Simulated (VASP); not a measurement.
# B16As15H (a cell with a defect) in VASP: notebook, part 3 of 3

VASP 6.6.1.

### Step 5. Single point, LDA

Input file INCAR:

```
PREC = Accurate
ENCUT = 420
EDIFF = 1E-6
ISMEAR = -1
SIGMA = 0.01
LREAL = Auto
LASPH = True
NELM = 120
ALGO = Normal
ISIF = 2
LWAVE = False
LCHARG = False
NBANDS = 84
NELECT = 122.0
GGA_COMPAT = False
```

Input file KPOINTS:

```
Automatic mesh
0
Gamma
  1 1 1
  0.25 0.25 0.25
```

Input file POSCAR:

```
B16As15H
1.0
   -4.8093417967      4.8093417967     -4.8093417967
    4.8093417967      4.8093417967      4.8093417967
    4.8093417967     -4.8093417967     -4.8093417967
B As H
16 15 1
Direct
    0.0033028317      0.0026160610      0.7502671434
   -0.0015965501      0.2506454191      0.5007846328
    0.0008208560      0.5001420952      0.2468174050
    0.0468641305      0.7973993189      0.0458059035
    0.2548534638      0.0036346797      0.5032482611
    0.2532946003      0.2560061564      0.2521878098
    0.2478903603      0.5001444754     -0.0002239450
    0.2494839386      0.7540638015      0.7502788073
    0.5042866381      0.0036034771      0.2537296724
    0.5018807028      0.2506604690     -0.0026927369
    0.4557785655      0.5019109786      0.7502828883
    0.4994159667      0.7506942860      0.4982943705
    0.7513860808      0.0026709875      0.0022532474
    0.7514224005      0.2505932721      0.7502585248
    0.7513575162      0.5018813712      0.4547495225
    0.7513738368      0.7540970170      0.2483493089
   -0.0007328774      0.0039071899     -0.0018235484
    0.0001969826      0.2520982143      0.7502761565
    0.0045327801      0.5018080745      0.5012903203
    0.0004036411      0.7508495249      0.2524854273
    0.2515357805      0.0028249022      0.7502792091
    0.2491746061      0.2486540474      0.4970983736
    0.2511799820      0.5026620395      0.2501243989
    0.2535261667      0.7508126994     -0.0007227345
    0.5025795207      0.0033511379      0.5014750141
    0.4982047820      0.2486435413      0.2480757255
    0.5023417713      0.5018265894      0.0034557918
    0.5035291747      0.7560162098      0.7502693757
    0.7513374584      0.0028180773      0.2504340277
    0.7513746781      0.2521551245     -0.0009377048
    0.7513688889      0.7560062478      0.5023527481
    0.7515812650      0.4008627787      0.7502060393
```

Potentials or basis: VASP PAW LDA potentials, release 64 (B, As, H).

Started as:

```console
cat potpaw_LDA.64/B/POTCAR potpaw_LDA.64/As/POTCAR potpaw_LDA.64/H/POTCAR > POTCAR
mpirun -np 1 vasp_std > vasp.out
```

OUTCAR:

```text
PREC = Accurate
   ENCUT = 420
   EDIFF = 1E-6
   ISMEAR = -1
   LREAL = Auto
   LASPH = True
   NELM = 120
   ISIF = 2
   NELECT = 122.0

 ion  position               nearest neighbor table
   1  0.003  0.003  0.750-  21 2.07  31 2.07  17 2.07  18 2.09
   2  0.998  0.251  0.501-  18 2.07  29 2.07  19 2.07  22 2.10
   3  0.001  0.500  0.247-  30 2.07  23 2.07  20 2.07  19 2.10
   4  0.047  0.797  0.046-  20 2.01  24 2.01  17 2.02
   5  0.255  0.004  0.503-  25 2.07  21 2.07  22 2.07  20 2.10
   6  0.253  0.256  0.252-  23 2.07  22 2.07  26 2.07  17 2.11
   7  0.248  0.500  1.000-  18 2.07  23 2.07  24 2.07  27 2.10
   8  0.249  0.754  0.750-  21 2.07  19 2.07  24 2.07  28 2.11
   9  0.504  0.004  0.254-  25 2.07  29 2.07  26 2.07  24 2.10
  10  0.502  0.251  0.997-  30 2.07  21 2.07  27 2.07  26 2.10
  11  0.456  0.502  0.750-  27 2.01  22 2.01  28 2.02
  12  0.499  0.751  0.498-  23 2.07  31 2.07  28 2.07  25 2.09
  13  0.751  0.003  0.002-  29 2.07  17 2.07  28 2.07  30 2.09
  14  0.751  0.251  0.750-  32 1.25  18 2.07  25 2.07  30 2.07
  15  0.751  0.502  0.455-  26 2.01  19 2.01  31 2.02
  16  0.751  0.754  0.248-  29 2.07  27 2.07  20 2.07  31 2.11
  17  0.999  0.004  0.998-   4 2.02   1 2.07  13 2.07   6 2.11
  18  0.000  0.252  0.750-  14 2.07   2 2.07   7 2.07   1 2.09
  19  0.005  0.502  0.501-  15 2.01   8 2.07   2 2.07   3 2.10
  20  0.000  0.751  0.252-   4 2.01  16 2.07   3 2.07   5 2.10
  21  0.252  0.003  0.750-   8 2.07   1 2.07  10 2.07   5 2.07
[... 8 lines left out ...]
  30  0.751  0.252  0.999-  14 2.07   3 2.07  10 2.07  13 2.09
  31  0.751  0.756  0.502-  15 2.02   1 2.07  12 2.07  16 2.11
  32  0.752  0.401  0.750-  14 1.25

  LATTYP: Found a body centered cubic cell.
 ALAT       =     9.6186835934

  Lattice vectors:

 A1 = (  -4.8093417967,   4.8093417967,  -4.8093417967)
 A2 = (   4.8093417967,   4.8093417967,   4.8093417967)
 A3 = (   4.8093417967,  -4.8093417967,  -4.8093417967)

Analysis of symmetry for initial positions (statically):
=====================================================================
 Subroutine PRICEL returns:
[... 183 lines left out ...]
   LORBIT       =      0    0 simple, 1 ext, 2 COOP (PROOUT), +10 PAW based schemes
   GGA     = CA    functional components
   LHFCALC =     F    Hartree Fock is set to
   AEXX    =    0.0000 exact exchange contribution
   IVDW    =     0    specifies the selected vdW correction
   LEPSILON=     F    determine dielectric tensor
   LRPA    =     F    only Hartree local field effects (RPA)
 non-spin polarized calculation
  energy-cutoff  :      420.00
  volume of cell :      444.96
 maximum number of plane-waves:      8676
 NGX is ok and might be reduce to    56
   NGX = 27   NGY = 27   NGZ = 27

 number of electron     121.9999999 magnetization

 Free energy of the ion-electron system (eV)
  ---------------------------------------------------
  ext. energy  EPLUGINS =         0.00000000
  ---------------------------------------------------
  free energy    TOTEN  =      -209.75193029 eV

  energy without entropy =     -209.75193029  energy(sigma->0) =     -209.75193029

 E-fermi :   4.6767     XC(G=0): -10.4344

 val. band max:        4.4009142009   @ k =   0.2500   0.2500   0.2500
 cond. band min:       5.6170983195   @ k =   0.2500   0.2500   0.2500
 fundamental gap:      1.2161841186
 Fermi energy:         4.6766617726

 k-point     1 :       0.2500    0.2500    0.2500
  band No.  band energies     occupation
      1      -8.7509      2.00000
      2      -8.7508      2.00000
      3      -8.7015      2.00000
      4      -8.3342      2.00000
      5      -6.6230      2.00000
      6      -6.6171      2.00000
[... 65 lines left out ...]
     72       8.1484      0.00000
     73       8.1485      0.00000
 [bands above 73 left out]

------------------------ aborting loop because EDIFF is reached ----------------------------------------

  FORCE on cell =-STRESS in cart. coord.  units (eV):
  Direction    XX          YY          ZZ          XY          YZ          ZX
  --------------------------------------------------------------------------------------
  -------------------------------------------------------------------------------------
  Total      -31.7460753    -31.7483694    -31.7466670     -0.9562467     -0.9621181     -0.9581362
  in kB     -114.3098629   -114.3181232   -114.3119934     -3.4432108     -3.4643524     -3.4500145
  external PRESSURE =    -114.3133265 kB  Pullay stress =       0.0000000 kB

 VOLUME and BASIS-vectors are now :
 -----------------------------------------------------------------------------
  energy-cutoff  :      420.00
  volume of cell :      444.96
      direct lattice vectors                 reciprocal lattice vectors
    -4.809341797  4.809341797 -4.809341797     0.000000000  0.103964330 -0.103964330
     4.809341797  4.809341797  4.809341797     0.103964330  0.103964330  0.000000000
     4.809341797 -4.809341797 -4.809341797     0.103964330  0.000000000 -0.103964330

 POSITION                                       TOTAL-FORCE (eV/Angst)
 -----------------------------------------------------------------------------------
      3.60499     -3.57983     -3.61159        -0.001887     -0.019614     -0.003479
     -1.18778      3.59866     -6.00467         0.003940     -0.003112      0.010100
      3.58844      1.22227      1.21438        -0.003007      0.012961      0.002206
      3.82988      3.84006      3.38928         0.037581      0.042807     -0.062517
      1.21210     -1.17714     -3.62849         0.011606      0.005015     -0.003575
      1.22590      1.23654     -1.19982         0.004480      0.003790     -0.009303
[... 24 lines left out ...]
      2.43829      4.83350     -2.39368        -0.011178      0.004429      0.010981
      1.92127      1.93450     -5.29472         0.128212      0.125853      0.126651
 -----------------------------------------------------------------------------------
    total drift:                               -0.018334     -0.022974      0.005378

  FREE ENERGIE OF THE ION-ELECTRON SYSTEM (eV)
  ---------------------------------------------------
  free  energy   TOTEN  =      -209.7519302944 eV

  energy  without entropy=     -209.7519302944  energy(sigma->0) =     -209.75193029
```

OSZICAR:

```text
N       E                     dE             d eps       ncg     rms          rms(c)
DAV:   1     0.337560608683E+03    0.33756E+03   -0.44367E+04   168   0.105E+03
DAV:   2    -0.181905993626E+03   -0.51947E+03   -0.49650E+03   208   0.194E+02
DAV:   3    -0.218906520737E+03   -0.37001E+02   -0.36446E+02   208   0.498E+01
DAV:   4    -0.219592918611E+03   -0.68640E+00   -0.68291E+00   208   0.698E+00
DAV:   5    -0.219607788513E+03   -0.14870E-01   -0.14854E-01   208   0.986E-01    0.193E+01
DAV:   6    -0.211157286678E+03    0.84505E+01   -0.17865E+01   192   0.989E+00    0.953E+00
DAV:   7    -0.209934056386E+03    0.12232E+01   -0.37711E+00   208   0.469E+00    0.321E+00
DAV:   8    -0.209757728459E+03    0.17633E+00   -0.32729E-01   208   0.162E+00    0.859E-01
DAV:   9    -0.209751600007E+03    0.61285E-02   -0.32691E-02   200   0.498E-01    0.222E-01
DAV:  10    -0.209751828467E+03   -0.22846E-03   -0.17866E-03   200   0.116E-01    0.820E-02
DAV:  11    -0.209751921289E+03   -0.92822E-04   -0.15614E-04   192   0.384E-02    0.300E-02
DAV:  12    -0.209751930486E+03   -0.91971E-05   -0.14812E-05   200   0.108E-02    0.936E-03
DAV:  13    -0.209751930294E+03    0.19146E-06   -0.40921E-06   184   0.563E-03
   1 F= -.20975193E+03 E0= -.20975193E+03  d E =-.119789E-11
```

It took 87 s on 1 thread of Intel Xeon 8481C, shared host; peak memory 0.32 GiB.

What came out:

```
Free energy   : -209.7519 eV
Largest force : 0.414 eV/Å
```

Forces in eV/Å, atoms in the order of the input:
```
B   -0.002 -0.020 -0.003
B    0.004 -0.003  0.010
B   -0.003  0.013  0.002
B    0.038  0.043 -0.063
B    0.012  0.005 -0.004
B    0.004  0.004 -0.009
B    0.011 -0.003  0.003
B    0.006 -0.007  0.005
B    0.004  0.012 -0.004
B   -0.002  0.005  0.011
B    0.037 -0.061  0.037
B    0.000 -0.002 -0.023
B   -0.022 -0.001  0.000
B   -0.237 -0.240 -0.239
B   -0.062  0.041  0.038
B   -0.009  0.004  0.003
As   0.012  0.007 -0.011
As   0.014  0.028  0.013
As  -0.003  0.008  0.023
As   0.011  0.013 -0.001
As  -0.006  0.002 -0.004
As   0.019  0.000  0.004
As  -0.004  0.000  0.002
As   0.023  0.006 -0.002
As   0.003  0.008  0.022
As  -0.003  0.014  0.015
As   0.002 -0.002  0.022
As   0.013 -0.014  0.012
As   0.002  0.000 -0.002
As   0.023  0.009  0.004
As  -0.011  0.004  0.011
H    0.128  0.126  0.127
```

Levels at points of the mesh, in eV from the Fermi level:
```
           k point  band 57  band 58  band 59  band 60  band 61  band 62  band 63  band 64  band 65  band 66
(0.25, 0.25, 0.25)    -0.43    -0.43    -0.33    -0.28    -0.28     0.94     1.68     1.68     3.11     3.16
```

Caveat: the k points lie up to 0.92 Å⁻¹ apart, too coarse for converged energies, forces and pressures; the cell carries a net charge on a neutralising background, which shifts energy and pressure; the cell is charged against a uniform background, so pressure and absolute levels hang on convention.
